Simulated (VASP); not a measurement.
# Ir (P-1) in VASP: single point with LDA

Aim: the single point of Ir with LDA.

Program: VASP 6.6.1. These are calculated values, not measurements. Logs are shortened: lines on timing, memory, paths and dates and some standing lists are left out, and cuts for length are marked.

### Step 1. The cell of the first run

The typed cell holds 1 atom: a = 2.481 Å, b = 2.403 Å, c = 2.719 Å, α = 69.31°, β = 70.16°, γ = 66.95°.

### Step 2. Single point, LDA (engineering shear strain xz -0.2200, engineering shear strain yz -0.1650)

INCAR reads:

```
ALGO = Normal
EDIFF = 1E-6
ENCUT = 560
GGA_COMPAT = False
ISIF = 2
ISMEAR = 0
LASPH = True
LCHARG = True
LELF = True
LREAL = False
LVHAR = True
LWAVE = False
NBANDS = 14
NELM = 120
PREC = Accurate
SIGMA = 0.15
```

KPOINTS reads:

```
k-points
0
Gamma
  20 20 20
```

POSCAR reads:

```
Ir
1.0
   -0.2095945338      1.7482089524      1.7482089524
    1.6958103189     -0.1571959003      1.6958103189
    1.9054048527      1.9054048527     -0.3667904341
Ir
1
Direct
    0.0000000000      0.0000000000      0.0000000000
```

Potentials or basis: VASP PAW LDA potentials, release 64 (Ir_sv_GW).

Started as:

```console
cat potpaw_LDA.64/Ir_sv_GW/POTCAR > POTCAR
mpirun -np 1 vasp_std > vasp.out
```

OUTCAR:

```text
EDIFF = 1E-6
   ENCUT = 560
   ISIF = 2
   ISMEAR = 0
   LASPH = True
   LREAL = False
   NELM = 120
   PREC = Accurate

 ion  position               nearest neighbor table
   1  0.000  0.000  0.000-

  LATTYP: Found a triclinic cell.
 ALAT       =     3.8237563750
 B/A-ratio  =     1.2449632834
 C/A-ratio  =     2.5599995509
 COS(alpha) =     0.0020329850
 COS(beta)  =     0.4969533921
 COS(gamma) =     0.8654355267

  Lattice vectors:

 A1 = (   0.0000000000,  -3.8108097054,   0.3143918006)
 A2 = (   1.6958103189,  -3.9680056057,   2.0102021195)
 A3 = (  -6.9928358094,  -5.2446268572,  -4.4062487220)

Analysis of symmetry for initial positions (statically):
=====================================================================
 Subroutine PRICEL returns:
 Original cell was already a primitive cell.

 Routine SETGRP: Setting up the symmetry group for a
 triclinic supercell.

 Subroutine GETGRP returns: Found  2 space group operations
 (whereof  2 operations were pure point group operations)
 out of a pool of  2 trial point group operations.

The static configuration has the point symmetry S_2 .

Analysis of symmetry for dynamics (positions and initial velocities):
=====================================================================
 Subroutine PRICEL returns:
 Original cell was already a primitive cell.

 Routine SETGRP: Setting up the symmetry group for a
 triclinic supercell.

 Subroutine GETGRP returns: Found  2 space group operations
 (whereof  2 operations were pure point group operations)
 out of a pool of  2 trial point group operations.

The dynamic configuration has the point symmetry S_2 .

 Subroutine INISYM returns: Found  2 space group operations
 (whereof  2 operations are pure point group operations),
 and found     1 'primitive' translations

----------------------------------------------------------------------------------------

                                     Primitive cell

  volume of cell :      13.5738

  direct lattice vectors                    reciprocal lattice vectors
    -0.209594534  1.748208952  1.748208952    -0.233799008  0.283870735  0.260112868
     1.695810319 -0.157195900  1.695810319     0.292642022 -0.239738475  0.274823622
     1.905404853  1.905404853 -0.366790434     0.238653557  0.244593023 -0.215980608

  length of vectors
     2.481209171  2.403384244  2.719498213     0.450447860  0.467591609  0.404263392

  position of ions in fractional coordinates (direct lattice)
[... 80 lines left out ...]
   NSW    =      0    number of steps for IOM
   IBRION =     -1    ionic relax: 0-MD 1-quasi-New 2-CG
   NFREE  =      0    steps in history (QN), initial steepest desc. (CG)
   ISIF   =      2    stress and relaxation
   ISYM   =      2    0-nonsym 1-usesym 2-fastsym
   POTIM  = 0.5000    time-step for ionic-motion
   TEBEG  =    0.0;   TEEND  =   0.0 temperature during run
   PSTRESS=    0.0 pullay stress
   NELECT =      17.0000    total number of electrons
   NUPDOWN=      -1.0000    fix difference up-down
   EMIN   =  10.00;   EMAX   =-10.00  energy-range for DOS
   EFERMI =   0.00;   METHOD = LEGACY
   ISMEAR =     0;   SIGMA  =   0.15  broadening in eV -4-tet -1-fermi 0-gaus
   EFERMI_NEDOS =   21; number of points for ismear=-14 and -15
   IALGO  =     38    algorithm
   IMIX   =      4    mixing-type and parameters
     AMIX     =   0.40;   BMIX     =  1.00
     AMIX_MAG =   1.60;   BMIX_MAG =  1.00
  volume/ion in A,a.u.               =      13.57        91.60
  Fermi-wavevector in a.u.,A,eV,Ry     =   1.764644  3.334693 42.368100  3.113967
  Thomas-Fermi vector in A             =   2.832581
   LORBIT       =      0    0 simple, 1 ext, 2 COOP (PROOUT), +10 PAW based schemes
   GGA     = CA    functional components
   LHFCALC =     F    Hartree Fock is set to
   AEXX    =    0.0000 exact exchange contribution
   IVDW    =     0    specifies the selected vdW correction
   LEPSILON=     F    determine dielectric tensor
   LRPA    =     F    only Hartree local field effects (RPA)
 non-spin polarized calculation
 Gauss-broadening in eV      SIGMA  =   0.15
  energy-cutoff  :      560.00
  volume of cell :       13.57
 maximum number of plane-waves:       419
   NGX =  9   NGY =  9   NGZ = 11

 number of electron      17.0000000 magnetization

 Free energy of the ion-electron system (eV)
  ---------------------------------------------------
  ext. energy  EPLUGINS =         0.00000000
  ---------------------------------------------------
  free energy    TOTEN  =        -9.98716425 eV

  energy without entropy =       -9.97303157  energy(sigma->0) =       -9.98009791

 E-fermi :  13.2723     XC(G=0): -14.9838

 val. band max:       13.2722005088   @ k =  -0.4500   0.5000   0.4500
 cond. band min:      13.2725584574   @ k =  -0.0500   0.2500   0.0500
 fundamental gap:      0.0003579486
 Fermi energy:        13.2723348737

 k-point     1 :       0.0000    0.0000    0.0000
  band No.  band energies     occupation
      1     -79.1698      2.00000
      2     -35.8694      2.00000
      3     -35.6976      2.00000
      4     -35.5514      2.00000
      5       1.9765      2.00000
      6       7.2136      2.00000
      7       7.7886      2.00000
      8      11.6195      2.00000
      9      13.1160      1.85940
     10      13.2218      1.36624
     11      26.2699      0.00000
     12      29.8199      0.00000
     13      33.2275      0.00000
     14      38.3024      0.00000
[... 377 lines left out ...]
      1     -79.0698      2.00000
      2     -36.8144      2.00000
      3     -35.8124      2.00000
      4     -35.7446      2.00000
      5       4.8643      2.00000
      6       7.5514      2.00000
      7      10.9041      2.00000
      8      11.8743      2.00000
      9      12.7343      2.00000
     10      15.0552      0.00000
     11      22.4785      0.00000
     12      28.0951      0.00000
     13      31.3530      0.00000
     14      36.8141      0.00000

 [... further k-points ...]
[... 5 lines left out ...]
  --------------------------------------------------------------------------------------
  -------------------------------------------------------------------------------------
  Total        3.1963044      1.7656735      5.2470856      0.0277839      3.1229712      4.6921808
  in kB      377.2735936    208.4100565    619.3361477      3.2794553    368.6177547    553.8383364
  external PRESSURE =     401.6732659 kB  Pullay stress =       0.0000000 kB

 VOLUME and BASIS-vectors are now :
 -----------------------------------------------------------------------------
  energy-cutoff  :      560.00
  volume of cell :       13.57
      direct lattice vectors                 reciprocal lattice vectors
    -0.209594534  1.748208952  1.748208952    -0.233799008  0.283870735  0.260112868
     1.695810319 -0.157195900  1.695810319     0.292642022 -0.239738475  0.274823622
     1.905404853  1.905404853 -0.366790434     0.238653557  0.244593023 -0.215980608

 POSITION                                       TOTAL-FORCE (eV/Angst)
 -----------------------------------------------------------------------------------
      0.00000      0.00000      0.00000         0.000000      0.000000      0.000000
 -----------------------------------------------------------------------------------
    total drift:                                0.000000      0.000000      0.000000

  FREE ENERGIE OF THE ION-ELECTRON SYSTEM (eV)
  ---------------------------------------------------
  free  energy   TOTEN  =        -9.9871642492 eV

  energy  without entropy=       -9.9730315667  energy(sigma->0) =       -9.98009791
```

OSZICAR:

```text
N       E                     dE             d eps       ncg     rms          rms(c)
DAV:   1     0.118066003684E+03    0.11807E+03   -0.11981E+04115062   0.135E+03
DAV:   2    -0.926036479152E+01   -0.12733E+03   -0.12211E+03139574   0.408E+02
DAV:   3    -0.109989817390E+02   -0.17386E+01   -0.17321E+01126062   0.451E+01
DAV:   4    -0.110016694293E+02   -0.26877E-02   -0.26876E-02135614   0.215E+00
DAV:   5    -0.110016750651E+02   -0.56358E-05   -0.56353E-05126920   0.929E-02    0.784E+01
DAV:   6    -0.100760179858E+02    0.92566E+00   -0.12023E+00121484   0.116E+01    0.426E+01
DAV:   7    -0.100055204497E+02    0.70498E-01   -0.36040E-01134912   0.596E+00    0.692E+00
DAV:   8    -0.998735348904E+01    0.18167E-01   -0.61616E-02116300   0.307E+00    0.560E-01
DAV:   9    -0.998728828670E+01    0.65202E-04   -0.75246E-04130454   0.319E-01    0.386E-01
DAV:  10    -0.998716679468E+01    0.12149E-03   -0.22353E-04122270   0.217E-01    0.263E-01
DAV:  11    -0.998716432050E+01    0.24742E-05   -0.55247E-06131312   0.291E-02    0.539E-02
DAV:  12    -0.998716424919E+01    0.71304E-07   -0.16768E-07 59296   0.448E-03
   1 F= -.99871642E+01 E0= -.99800979E+01  d E =-.141327E-01
```

Run time: 5.9 min. Hardware: 1 thread of Intel Xeon Platinum 8559C (Emerald Rapids), shared host; peak memory 0.91 GiB.

Results:

| Property | Result |
| --- | --- |
| Free energy | -9.9872 eV |
| Pressure | 40.2 GPa |
| Band gap on the k mesh | zero (an odd number of electrons rules out a gap without spin polarisation) |

Levels at points of the mesh, in eV from the Fermi level:
```tsv
k point	band 5	band 6	band 7	band 8	band 9	band 10	band 11	band 12
(0.00, 0.00, 0.00)	-11.30	-6.06	-5.48	-1.65	-0.16	-0.05	13.00	16.55
(0.50, 0.00, 0.00)	-8.55	-5.86	-1.30	-1.05	-0.73	1.92	8.53	13.94
(0.00, 0.50, 0.00)	-8.36	-5.93	-1.54	-0.78	-0.14	1.68	9.67	13.75
(0.50, 0.50, 0.00)	-8.55	-7.37	-0.13	0.61	2.61	3.42	11.86	12.69
(0.00, 0.00, 0.50)	-8.99	-5.58	-2.16	-1.93	0.19	1.33	5.27	15.04
(0.50, 0.00, 0.50)	-8.49	-7.80	0.90	1.66	2.13	2.48	8.34	11.79
(0.00, 0.50, 0.50)	-8.33	-7.80	0.48	1.37	2.34	2.56	9.30	12.33
(0.50, 0.50, 0.50)	-8.37	-5.85	-3.58	1.09	2.01	3.19	11.78	12.09
```

Caveat: the cell differs from its parent crystal (engineering shear strain xz -0.2200, engineering shear strain yz -0.1650); the stress differs along the axes, from 21 to 62 GPa; spin-orbit coupling is left out, which moves the levels of the heavy elements.
